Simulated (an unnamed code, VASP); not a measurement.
## One calculation of PbS2, two programs

File INCAR:

```
SYSTEM = PbS2
  PREC = Accurate
  ENCUT = 500
  EDIFF = 1E-6
  ISMEAR = 0
  SIGMA = 0.05
  LREAL = .False.
  LASPH = .True.
  NELM = 120
  ALGO = Normal
  ISIF = 2
  LWAVE = .False.
  LCHARG = .True.
  GGA = PE
  LELF = .True.
  LVHAR = .True.
  NBANDS = 20
  GGA_COMPAT = .False.
```

Contents of KPOINTS:

```
regular mesh
0
Gamma
  10 10 10
  0 0 0
```

The input POSCAR:

```
PbS2
1.0
    0.0000000000      3.3682570636      3.3682570636
    3.3682570636      0.0000000000      3.3682570636
    3.3682570636      3.3682570636      0.0000000000
Pb S
1 2
Direct
    0.0000000000      0.0000000000      0.0000000000
    0.2500000000      0.2500000000      0.2500000000
    0.7500000000      0.7500000000      0.7500000000
```

Input for the unnamed code:

```yaml
crystal:
  lattice:
    - [0.0, 3.3682570636, 3.3682570636]
    - [3.3682570636, 0.0, 3.3682570636]
    - [3.3682570636, 3.3682570636, 0.0]
  atoms:
    - { symbol: Pb, position: [0.0, 0.0, 0.0] }
    - { symbol: S, position: [0.25, 0.25, 0.25] }
    - { symbol: S, position: [0.75, 0.75, 0.75] }
basis:
  ecutwfc: 420
  ecutrho_ratio: 4
kpoints:
  mp_grid: { grid: [10, 10, 10] }
hamiltonian:
  xc: pbe
scf:
  occupations: { method: gaussian, width: 0.05 }
output:
  forces: true
  stress: true
  eigenvalues: true
```

Alike in both runs: task single point; functional PBE; k mesh 10 × 10 × 10; occupations gaussian, width 0.05 eV; no spin polarisation.

|  | VASP | unnamed code |
| --- | --- | --- |
| version | VASP 6.6.1 | unnamed code |
| potentials or method | VASP PAW PBE potentials, release 64 (Pb_d, S) | scalar-relativistic, plane waves, PAW |
| plane-wave cutoff (eV) | 500 | 420 |
| valence electrons in the cell | 26 | 26 |

```tsv
	VASP	unnamed code	unnamed code less VASP
gap on the k mesh at the Fermi level (eV)	none	none	-
pressure (GPa)	0.9	1.0	+0.04
```

A gap of «none» marks a metal or a gap that the smearing closes.

Neither program's run includes spin-orbit coupling.

Cost of the runs:

|  | unnamed code | VASP |
| --- | --- | --- |
| wall time | 1.2 s | not given |
| run on | 2 threads | 1 core |
| processor | Intel Xeon Platinum 8488C (Sapphire Rapids) | Intel Xeon 8259CL |
| launch command | `dft run input.yaml --threads 2 --pin off --max-ram 2662MiB --backend cpu --events-out ev --progress --plain --runs-dir out` | `mpirun -np 1 vasp_std > vasp.out` |

Each time is that of a single run on a shared host, so it is rough. A run may also have computed things that aren't shown. The unnamed code was a development build. These times show the scale of the cost.
